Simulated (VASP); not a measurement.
# GaN (P2_1) in VASP: a series of runs, part 2 of 2

VASP 6.6.1.

## 3. Single point, r2SCAN (mode 4 (140.5 1/cm) frozen in, largest displacement -0.120 Å)

File POSCAR:

```
GaN
1.0
    3.1799996605      0.0000000000      0.0000000000
   -1.5899998303      2.7539604900      0.0000000000
    0.0000000000      0.0000000000      5.1660000000
Ga N
2 2
Direct
    0.3754222085      0.6974778617      0.0000000000
    0.6245777915      0.3025221383      0.5000000000
    0.2992812172      0.6417387875      0.3750000000
    0.7007187828      0.3582612125      0.8750000000
```

File INCAR.step1:

```
SYSTEM = GaN
ALGO     = Normal         ! electronic algorithm
EDIFF    = 1E-4           ! SCF threshold, eV
ENCUT    = 520            ! plane-wave cutoff, eV
GGA      = PE             ! functional
ISMEAR   = 0              ! smearing method
LASPH    = .True.         ! aspherical terms in the spheres
LCHARG   = .False.        ! write CHGCAR
LREAL    = .False.        ! projectors in reciprocal space
LWAVE    = .True.         ! write WAVECAR
NBANDS   = 26             ! bands
NELM     = 80             ! most SCF steps
PREC     = Accurate       ! precision mode
SIGMA    = 0.05           ! smearing width, eV
```

File INCAR.step2:

```
SYSTEM = GaN
ALGO     = Normal         ! electronic algorithm
EDIFF    = 1E-6           ! SCF threshold, eV
ENCUT    = 520            ! plane-wave cutoff, eV
ISIF     = 2              ! what is computed and relaxed
ISMEAR   = 0              ! smearing method
ISTART   = 1            
LASPH    = .True.         ! aspherical terms in the spheres
LCHARG   = .False.        ! write CHGCAR
LMIXTAU  = .True.       
LREAL    = .False.        ! projectors in reciprocal space
LWAVE    = .False.        ! write WAVECAR
METAGGA  = R2SCAN         ! meta-GGA
NBANDS   = 26             ! bands
NELM     = 80             ! most SCF steps
PREC     = Accurate       ! precision mode
SIGMA    = 0.05           ! smearing width, eV
```

File KPOINTS:

```
k-points
0
Gamma
  12 12 6
  0 0 0
```

Potentials or basis: VASP PAW PBE potentials, release 64 (Ga_d, N).

Launch:

```bash
$ cat potpaw_PBE.64/Ga_d/POTCAR potpaw_PBE.64/N/POTCAR > POTCAR
$ cp INCAR.step1 INCAR
$ mpirun -np 1 vasp_std > vasp.out
$ cp INCAR.step2 INCAR
$ mpirun -np 1 vasp_std > vasp.out
```

OUTCAR:

```text
SYSTEM = GaN
   EDIFF = 1E-6
   ENCUT = 520
   ISIF = 2
   ISMEAR = 0
   ISTART = 1
   LASPH = .True.
   LREAL = .False.
   METAGGA = R2SCAN
   NELM = 80
   PREC = Accurate

 ion  position               nearest neighbor table
   1  0.375  0.697  0.000-   4 1.93   4 1.94   3 1.95   4 1.97
   2  0.625  0.303  0.500-   3 1.93   3 1.94   4 1.95   3 1.97
   3  0.299  0.642  0.375-   2 1.93   2 1.94   1 1.95   2 1.97
   4  0.701  0.358  0.875-   1 1.93   1 1.94   2 1.95   1 1.97

  LATTYP: Found a hexagonal cell.
 ALAT       =     3.1799996605
 C/A-ratio  =     1.6245284753

  Lattice vectors:

 A1 = (   3.1799996605,   0.0000000000,   0.0000000000)
 A2 = (  -1.5899998303,   2.7539604900,   0.0000000000)
 A3 = (   0.0000000000,   0.0000000000,   5.1660000000)

Analysis of symmetry for initial positions (statically):
=====================================================================
 Subroutine PRICEL returns:
 Original cell was already a primitive cell.

 Routine SETGRP: Setting up the symmetry group for a
 hexagonal supercell.

 Subroutine GETGRP returns: Found  2 space group operations
 (whereof  1 operations were pure point group operations)
 out of a pool of 24 trial point group operations.

The static configuration has the point symmetry C_1 .
 The point group associated with its full space group is C_2 .

Analysis of symmetry for dynamics (positions and initial velocities):
=====================================================================
 Subroutine PRICEL returns:
 Original cell was already a primitive cell.

 Routine SETGRP: Setting up the symmetry group for a
 hexagonal supercell.

 Subroutine GETGRP returns: Found  2 space group operations
 (whereof  1 operations were pure point group operations)
 out of a pool of 24 trial point group operations.

The dynamic configuration has the point symmetry C_1 .
 The point group associated with its full space group is C_2 .

 Subroutine INISYM returns: Found  2 space group operations
 (whereof  1 operations are pure point group operations),
 and found     1 'primitive' translations

----------------------------------------------------------------------------------------

                                     Primitive cell

  volume of cell :      45.2417

  direct lattice vectors                    reciprocal lattice vectors
     3.179999661  0.000000000  0.000000000     0.314465442  0.181556708  0.000000000
    -1.589999830  2.753960490  0.000000000     0.000000000  0.363113416  0.000000000
     0.000000000  0.000000000  5.166000000     0.000000000  0.000000000  0.193573364

  length of vectors
     3.179999661  3.179999661  5.166000000     0.363113416  0.363113416  0.193573364

  position of ions in fractional coordinates (direct lattice)
     0.375422208  0.697477862  0.000000000
     0.624577792  0.302522138  0.500000000
     0.299281217  0.641738788  0.375000000
     0.700718783  0.358261212  0.875000000

  ion indices of the primitive-cell ions
   primitive index   ion index
                 1           1
                 2           2
                 3           3
                 4           4

----------------------------------------------------------------------------------------

 KPOINTS: k-points

Automatic generation of k-mesh.
 Grid dimensions read from file:
 generate k-points for:   12   12    6

 Generating k-lattice:

  Cartesian coordinates                     Fractional coordinates (reciprocal lattice)
     0.026205454  0.015129726  0.000000000     0.083333333  0.000000000  0.000000000
     0.000000000  0.030259451  0.000000000     0.000000000  0.083333333  0.000000000
     0.000000000  0.000000000  0.032262227     0.000000000  0.000000000  0.166666667

  Length of vectors
     0.030259451  0.030259451  0.032262227

  Shift w.r.t. Gamma in fractional coordinates (k-lattice)
     0.000000000  0.000000000  0.000000000

 Subroutine IBZKPT returns following result:
 ===========================================

 Found    296 irreducible k-points:

 Following reciprocal coordinates:
            Coordinates               Weight
  0.000000  0.000000  0.000000      1.000000
  0.083333  0.000000  0.000000      2.000000
  0.000000  0.083333  0.000000      2.000000
 -0.083333  0.083333  0.000000      2.000000
  0.166667  0.000000  0.000000      2.000000
  0.000000  0.166667  0.000000      2.000000
[... 16 lines left out ...]
  0.166667  0.083333  0.000000      2.000000
 -0.083333  0.250000  0.000000      2.000000
 [... further k-points ...]
   k-points           NKPTS =    296   k-points in BZ     NKDIM =    296   number of bands    NBANDS=     26
   number of dos      NEDOS =    301   number of ions     NIONS =      4
   total plane-waves  NPLWV =  23040
   dimension x,y,z NGX =    24 NGY =   24 NGZ =   40
   dimension x,y,z NGXF=    48 NGYF=   48 NGZF=   80
   ions per type =               2   2
   NGX,Y,Z   is equivalent  to a cutoff of  12.55, 12.55, 12.87 a.u.
   NGXF,Y,Z  is equivalent  to a cutoff of  25.09, 25.09, 25.74 a.u.
 SYSTEM =  GaN
   PREC   = accura    normal or accurate (medium, high low for compatibility)
   ISTART =      1    job   : 0-new  1-cont  2-samecut
   ICHARG =      0    charge: 1-file 2-atom 10-const
   ISPIN  =      1    spin polarized calculation?
   LNONCOLLINEAR =      F non collinear calculations
   LSORBIT =      F    spin-orbit coupling
   LASPH  =      T    aspherical Exc in radial PAW
   ENCUT  =  520.0 eV  38.22 Ry    6.18 a.u.   5.91  5.91  9.61*2*pi/ulx,y,z
   NELM   =     80;   NELMIN=  2; NELMDL=  0     # of ELM steps
   EDIFF  = 0.1E-05   stopping-criterion for ELM
   LREAL  =      F    real-space projection
   EDIFFG = 0.1E-04   stopping-criterion for IOM
   NSW    =      0    number of steps for IOM
   IBRION =     -1    ionic relax: 0-MD 1-quasi-New 2-CG
   NFREE  =      0    steps in history (QN), initial steepest desc. (CG)
   ISIF   =      2    stress and relaxation
   ISYM   =      2    0-nonsym 1-usesym 2-fastsym
   POTIM  = 0.5000    time-step for ionic-motion
   TEBEG  =    0.0;   TEEND  =   0.0 temperature during run
   PSTRESS=    0.0 pullay stress
   NELECT =      36.0000    total number of electrons
   NUPDOWN=      -1.0000    fix difference up-down
   EMIN   =  10.00;   EMAX   =-10.00  energy-range for DOS
   EFERMI =   0.00;   METHOD = LEGACY
   ISMEAR =     0;   SIGMA  =   0.05  broadening in eV -4-tet -1-fermi 0-gaus
   EFERMI_NEDOS =   21; number of points for ismear=-14 and -15
   IALGO  =     38    algorithm
   IMIX   =      4    mixing-type and parameters
     AMIX     =   0.40;   BMIX     =  1.00
     AMIX_MAG =   1.60;   BMIX_MAG =  1.00
  volume/ion in A,a.u.               =      11.31        76.33
  Fermi-wavevector in a.u.,A,eV,Ry     =   1.517036  2.866783 31.312431  2.301399
  Thomas-Fermi vector in A             =   2.626346
   LORBIT       =      0    0 simple, 1 ext, 2 COOP (PROOUT), +10 PAW based schemes
   METAGGA = R2SCAN    functional components
   LHFCALC =     F    Hartree Fock is set to
   AEXX    =    0.0000 exact exchange contribution
   IVDW    =     0    specifies the selected vdW correction
   LEPSILON=     F    determine dielectric tensor
   LRPA    =     F    only Hartree local field effects (RPA)
 non-spin polarized calculation
 Gauss-broadening in eV      SIGMA  =   0.05
  energy-cutoff  :      520.00
  volume of cell :       45.24
 maximum number of plane-waves:      1236
   NGX = 11   NGY = 11   NGZ = 19

 number of electron      35.9999998 magnetization

 Free energy of the ion-electron system (eV)
  ---------------------------------------------------
  ext. energy  EPLUGINS =         0.00000000
  ---------------------------------------------------
  free energy    TOTEN  =       -43.73629355 eV

  energy without entropy =      -43.73629355  energy(sigma->0) =      -43.73629355

 E-fermi :   5.5209     XC(G=0): -12.7015

 val. band max:        5.2348550590   @ k =   0.0000   0.0000   0.0000
 cond. band min:       7.4957208129   @ k =   0.0000   0.0000   0.0000
 fundamental gap:      2.2608657539
 Fermi energy:         5.5209201051

 k-point     1 :       0.0000    0.0000    0.0000
  band No.  band energies     occupation
      1     -11.6909      2.00000
      2     -10.6449      2.00000
      3      -8.7040      2.00000
      4      -8.6829      2.00000
      5      -8.6489      2.00000
      6      -8.5978      2.00000
[... 18 lines left out ...]
     25      17.3047      0.00000
     26      18.0310      0.00000
[... 644 lines left out ...]
      4      -8.6014      2.00000
      5      -8.5357      2.00000
      6      -8.5152      2.00000
[... 18 lines left out ...]
     25      17.4478      0.00000
     26      18.6306      0.00000

 [... further k-points ...]
[... 5 lines left out ...]
  --------------------------------------------------------------------------------------
  -------------------------------------------------------------------------------------
  Total        0.2931239      0.3906105      0.8370502     -0.1503381      0.0000000      0.0000000
  in kB       10.3806046     13.8329670     29.6430523     -5.3240297      0.0000000      0.0000000
  external PRESSURE =      17.9522080 kB  Pullay stress =       0.0000000 kB

 VOLUME and BASIS-vectors are now :
 -----------------------------------------------------------------------------
  energy-cutoff  :      520.00
  volume of cell :       45.24
      direct lattice vectors                 reciprocal lattice vectors
     3.179999661  0.000000000  0.000000000     0.314465442  0.181556708  0.000000000
    -1.589999830  2.753960490  0.000000000     0.000000000  0.363113416  0.000000000
     0.000000000  0.000000000  5.166000000     0.000000000  0.000000000  0.193573364

 POSITION                                       TOTAL-FORCE (eV/Angst)
 -----------------------------------------------------------------------------------
      0.08485      1.92083      0.00000        -0.386422     -0.436277     -0.044349
      1.50515      0.83313      2.58300         0.386422      0.436277     -0.044349
     -0.06865      1.76732      1.93725         0.091462      0.066255      0.044349
      1.65865      0.98664      4.52025        -0.091462     -0.066255      0.044349
 -----------------------------------------------------------------------------------
    total drift:                                0.000002      0.000004      0.010894

  FREE ENERGIE OF THE ION-ELECTRON SYSTEM (eV)
  ---------------------------------------------------
  free  energy   TOTEN  =       -43.7362935465 eV

  energy  without entropy=      -43.7362935465  energy(sigma->0) =      -43.73629355
```

It took 5.4 min on 1 thread of Intel Xeon 6975P-C (Granite Rapids), shared host; peak memory 0.38 GiB.

What came out:

```yaml
Free_energy: -43.7363 eV
Pressure: 1.8 GPa
Largest_force: 0.584 eV/Å
Band_gap_on_the_k_mesh: 2.26 eV, direct
```

Forces in eV/Å, atoms in the order of the input:
```
Ga  -0.386 -0.436 -0.044
Ga   0.386  0.436 -0.044
N    0.091  0.066  0.044
N   -0.091 -0.066  0.044
```

Stress tensor (GPa, compression positive):
```
 1.04 -0.53  0.00
-0.53  1.38  0.00
 0.00  0.00  2.96
```

Caveat: the cell differs from its parent crystal (mode 4 (140.5 1/cm) frozen in, largest displacement -0.120 Å); the PAW data sets were made with another functional, which shifts forces and pressure a little.

## 4. Single point, r2SCAN (mode 4 (140.5 1/cm) frozen in, largest displacement -0.090 Å)

File POSCAR:

```
GaN
1.0
    3.1799996605      0.0000000000      0.0000000000
   -1.5899998303      2.7539604900      0.0000000000
    0.0000000000      0.0000000000      5.1660000000
Ga N
2 2
Direct
    0.3648999897      0.6897750629      0.0000000000
    0.6351000103      0.3102249371      0.5000000000
    0.3077942462      0.6479707573      0.3750000000
    0.6922057538      0.3520292427      0.8750000000
```

File INCAR.step1:

```
PREC = Accurate
ENCUT = 520
ISMEAR = 0
SIGMA = 0.05
LREAL = False
LASPH = True
NELM = 80
NBANDS = 26
GGA = PE
ALGO = Normal
EDIFF = 1E-4
LWAVE = True
LCHARG = False
```

File INCAR.step2:

```
PREC = Accurate
ENCUT = 520
EDIFF = 1E-6
ISMEAR = 0
SIGMA = 0.05
LREAL = False
LASPH = True
NELM = 80
ALGO = Normal
ISIF = 2
LWAVE = False
LCHARG = False
METAGGA = R2SCAN
LMIXTAU = True
NBANDS = 26
ISTART = 1
```

File KPOINTS:

```
regular mesh
0
Gamma
  12 12 6
```

Potentials or basis: VASP PAW PBE potentials, release 64 (Ga_d, N).

Launch:

```bash
$ cat potpaw_PBE.64/Ga_d/POTCAR potpaw_PBE.64/N/POTCAR > POTCAR
$ cp INCAR.step1 INCAR
$ mpirun -np 1 vasp_std > vasp.out
$ cp INCAR.step2 INCAR
$ mpirun -np 1 vasp_std > vasp.out
```

OUTCAR:

```text
PREC = Accurate
   ENCUT = 520
   EDIFF = 1E-6
   ISMEAR = 0
   LREAL = False
   LASPH = True
   NELM = 80
   ISIF = 2
   METAGGA = R2SCAN
   ISTART = 1

 ion  position               nearest neighbor table
   1  0.365  0.690  0.000-   4 1.93   4 1.94   3 1.94   4 1.96
   2  0.635  0.310  0.500-   3 1.93   3 1.94   4 1.94   3 1.96
   3  0.308  0.648  0.375-   2 1.93   2 1.94   1 1.94   2 1.96
   4  0.692  0.352  0.875-   1 1.93   1 1.94   2 1.94   1 1.96

  LATTYP: Found a hexagonal cell.
 ALAT       =     3.1799996605
 C/A-ratio  =     1.6245284753

  Lattice vectors:

 A1 = (   3.1799996605,   0.0000000000,   0.0000000000)
 A2 = (  -1.5899998303,   2.7539604900,   0.0000000000)
 A3 = (   0.0000000000,   0.0000000000,   5.1660000000)

Analysis of symmetry for initial positions (statically):
=====================================================================
 Subroutine PRICEL returns:
 Original cell was already a primitive cell.

 Routine SETGRP: Setting up the symmetry group for a
 hexagonal supercell.

 Subroutine GETGRP returns: Found  2 space group operations
 (whereof  1 operations were pure point group operations)
 out of a pool of 24 trial point group operations.

The static configuration has the point symmetry C_1 .
 The point group associated with its full space group is C_2 .

Analysis of symmetry for dynamics (positions and initial velocities):
=====================================================================
 Subroutine PRICEL returns:
 Original cell was already a primitive cell.

 Routine SETGRP: Setting up the symmetry group for a
 hexagonal supercell.

 Subroutine GETGRP returns: Found  2 space group operations
 (whereof  1 operations were pure point group operations)
 out of a pool of 24 trial point group operations.

[... 113 lines left out ...]
   POTIM  = 0.5000    time-step for ionic-motion
   TEBEG  =    0.0;   TEEND  =   0.0 temperature during run
   PSTRESS=    0.0 pullay stress
   NELECT =      36.0000    total number of electrons
   NUPDOWN=      -1.0000    fix difference up-down
   EMIN   =  10.00;   EMAX   =-10.00  energy-range for DOS
   EFERMI =   0.00;   METHOD = LEGACY
   ISMEAR =     0;   SIGMA  =   0.05  broadening in eV -4-tet -1-fermi 0-gaus
   EFERMI_NEDOS =   21; number of points for ismear=-14 and -15
   IALGO  =     38    algorithm
   IMIX   =      4    mixing-type and parameters
     AMIX     =   0.40;   BMIX     =  1.00
     AMIX_MAG =   1.60;   BMIX_MAG =  1.00
  volume/ion in A,a.u.               =      11.31        76.33
  Fermi-wavevector in a.u.,A,eV,Ry     =   1.517036  2.866783 31.312431  2.301399
  Thomas-Fermi vector in A             =   2.626346
   LORBIT       =      0    0 simple, 1 ext, 2 COOP (PROOUT), +10 PAW based schemes
   METAGGA = R2SCAN    functional components
   LHFCALC =     F    Hartree Fock is set to
   AEXX    =    0.0000 exact exchange contribution
   IVDW    =     0    specifies the selected vdW correction
   LEPSILON=     F    determine dielectric tensor
   LRPA    =     F    only Hartree local field effects (RPA)
 non-spin polarized calculation
 Gauss-broadening in eV      SIGMA  =   0.05
  energy-cutoff  :      520.00
  volume of cell :       45.24
 maximum number of plane-waves:      1236
   NGX = 11   NGY = 11   NGZ = 19

 number of electron      35.9999999 magnetization

 Free energy of the ion-electron system (eV)
  ---------------------------------------------------
  ext. energy  EPLUGINS =         0.00000000
  ---------------------------------------------------
  free energy    TOTEN  =       -43.77151343 eV

  energy without entropy =      -43.77151343  energy(sigma->0) =      -43.77151343

 E-fermi :   5.4292     XC(G=0): -12.6988

 val. band max:        5.2235291570   @ k =   0.0000   0.0000   0.0000
 cond. band min:       7.5159952891   @ k =   0.0000   0.0000   0.0000
 fundamental gap:      2.2924661321
 Fermi energy:         5.4292228274

 k-point     1 :       0.0000    0.0000    0.0000
  band No.  band energies     occupation
      1     -11.6944      2.00000
      2     -10.6550      2.00000
      3      -8.6931      2.00000
      4      -8.6734      2.00000
      5      -8.6482      2.00000
      6      -8.5935      2.00000
[... 685 lines left out ...]
     25      17.3127      0.00000
     26      18.6493      0.00000

 [... further k-points ...]
[... 5 lines left out ...]
  --------------------------------------------------------------------------------------
  -------------------------------------------------------------------------------------
  Total        0.3118863      0.4246021      0.9090107     -0.1047990      0.0000000      0.0000000
  in kB       11.0450502     15.0367330     32.1914394     -3.7113220      0.0000000      0.0000000
  external PRESSURE =      19.4244075 kB  Pullay stress =       0.0000000 kB

 VOLUME and BASIS-vectors are now :
 -----------------------------------------------------------------------------
  energy-cutoff  :      520.00
  volume of cell :       45.24
      direct lattice vectors                 reciprocal lattice vectors
     3.179999661  0.000000000  0.000000000     0.314465442  0.181556708  0.000000000
    -1.589999830  2.753960490  0.000000000     0.000000000  0.363113416  0.000000000
     0.000000000  0.000000000  5.166000000     0.000000000  0.000000000  0.193573364

 POSITION                                       TOTAL-FORCE (eV/Angst)
 -----------------------------------------------------------------------------------
      0.06364      1.89961      0.00000        -0.296336     -0.320374     -0.080618
      1.52636      0.85435      2.58300         0.296336      0.320374     -0.080618
     -0.05149      1.78449      1.93725         0.062297      0.048236      0.080618
      1.64149      0.96947      4.52025        -0.062297     -0.048236      0.080618
 -----------------------------------------------------------------------------------
    total drift:                                0.000002      0.000003      0.034110

  FREE ENERGIE OF THE ION-ELECTRON SYSTEM (eV)
  ---------------------------------------------------
  free  energy   TOTEN  =       -43.7715134325 eV

  energy  without entropy=      -43.7715134325  energy(sigma->0) =      -43.77151343
```

Wall time 5.6 min (1 thread of Intel Xeon 6975P-C (Granite Rapids), shared host); peak memory 0.39 GiB.

What came out:

```yaml
Free_energy: -43.7715 eV
Pressure: 1.9 GPa
Largest_force: 0.444 eV/Å
Band_gap_on_the_k_mesh: 2.29 eV, direct
```

Forces on the atoms (eV/Å):
```
Ga  -0.296 -0.320 -0.081
Ga   0.296  0.320 -0.081
N    0.062  0.048  0.081
N   -0.062 -0.048  0.081
```

Caveat: the cell differs from its parent crystal (mode 4 (140.5 1/cm) frozen in, largest displacement -0.090 Å); the PAW data sets were made with another functional, which shifts forces and pressure a little.
